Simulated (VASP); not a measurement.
The system is HfSiF.

```xyz
3
Lattice="4.6494 0.0000 0.0000 -2.3247 4.0265 0.0000 0.0000 0.0000 2.6606" Properties=species:S:1:pos:R:3 pbc="T T T"
Hf    2.3247    1.3422    1.3303
Si    0.0000    2.6843    1.3303
F     0.0000    0.0000    0.0000
```

The cell was generated, and may not be a known phase.

| Quantity | Value |
| --- | --- |
| Program | VASP 6.6.1 |
| Task | relaxation of cell and atoms |
| Functional | PBE |
| Potentials or basis | VASP PAW PBE potentials, release 64 (Hf_pv, Si, F) |
| Cutoff | 600 eV |
| k mesh | 6 × 6 × 6 |
| Occupations | gaussian, width 0.1 eV |
| Spin | no spin polarisation |

At the start: pressure 2.4 GPa; volume 16.60 Å³/atom.

**Question.** Where does the relaxation end?

**Answer.** Over 5 steps the energy falls by 61.0 meV/atom and the volume is 17.68 Å³/atom (+6.5 %); space group P-6m2 (No. 187, to 0.1 Å) before and after.

The path:
| step | energy change (eV) | largest force (eV/Å) | pressure (GPa) | volume (Å³) |
| --- | --- | --- | --- | --- |
| 1 | 0.0000 | 0.0000 | 2.44 | 49.81 |
| 2 | -0.1428 | 0.0000 | 1.34 | 51.59 |
| 3 | -0.1739 | 0.0000 | -0.53 | 53.81 |
| 4 | -0.1827 | 0.0000 | -0.18 | 53.18 |
| 5 | -0.1830 | 0.0000 | -0.08 | 53.04 |

Final structure:
```cif
data_structure
_symmetry_space_group_name_H-M 'P 1'
_symmetry_Int_Tables_number 1
_cell_length_a 4.5810
_cell_length_b 4.5810
_cell_length_c 2.9186
_cell_angle_alpha 90.000
_cell_angle_beta 90.000
_cell_angle_gamma 120.000
_cell_volume 53.04
loop_
_atom_site_label
_atom_site_type_symbol
_atom_site_fract_x
_atom_site_fract_y
_atom_site_fract_z
_atom_site_occupancy
Hf1 Hf 0.66667 0.33333 0.50000 1
Si1 Si 0.33333 0.66667 0.50000 1
F1 F 0.00000 0.00000 0.00000 1
```

Caveat: the k points lie up to 0.36 Å⁻¹ apart in the final cell, too coarse for converged energies and pressures of a metal; an odd number of electrons without spin polarisation forces a metal; a magnetic or distorted state may lie lower.

The PBE cell relaxation behind this (3 atoms in its input) took 75 s of wall time on one MPI rank of Intel Xeon 8481C. The command was `mpirun -np 1 vasp_std > vasp.out`. The host was shared, so the time is rough.
